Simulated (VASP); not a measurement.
A run of VASP 6.6.1:

The input INCAR:

```
SYSTEM = MoS2
PREC = Accurate
ENCUT = 520
EDIFF = 1E-6
ISMEAR = 0
SIGMA = 0.02
LREAL = .False.
LASPH = .True.
NELM = 80
ALGO = Normal
ISIF = 2
LWAVE = .False.
LCHARG = .False.
GGA = PS
NBANDS = 35
```

The input KPOINTS:

```
Automatic mesh
0
Gamma
  12 12 2
  0 0 0
```

The input POSCAR:

```
MoS2
1.0
    3.0785606306      0.0000000000      0.0000000000
   -1.5392803153      2.6661117132      0.0000000000
    0.0000000000      0.0000000000     12.6987635490
Mo S
2 4
Direct
    0.6666666667      0.3333333333      0.2500000000
    0.3333333333      0.6666666667      0.7500000000
    0.6666666667      0.3333333333      0.6254539706
    0.3333333333      0.6666666667      0.3745460294
    0.6666666667      0.3333333333      0.8745460294
    0.3333333333      0.6666666667      0.1254539706
```

Potentials or basis: VASP PAW PBE potentials, release 64 (Mo_sv, S).

Launch:

```bash
$ cat potpaw_PBE.64/Mo_sv/POTCAR potpaw_PBE.64/S/POTCAR > POTCAR
$ mpirun -np 1 vasp_std > vasp.out
```

Hardware: 1 thread of Intel(R) Xeon(R) Platinum 8488C (Sapphire Rapids), on a shared host.

Question: Estimate the wall time of this run.

Answer: Wall time 71 s on 1 thread of Intel(R) Xeon(R) Platinum 8488C (Sapphire Rapids), with other jobs on the host, peak memory 0.28 GiB. Counts: scf iterations 15, k points 38.
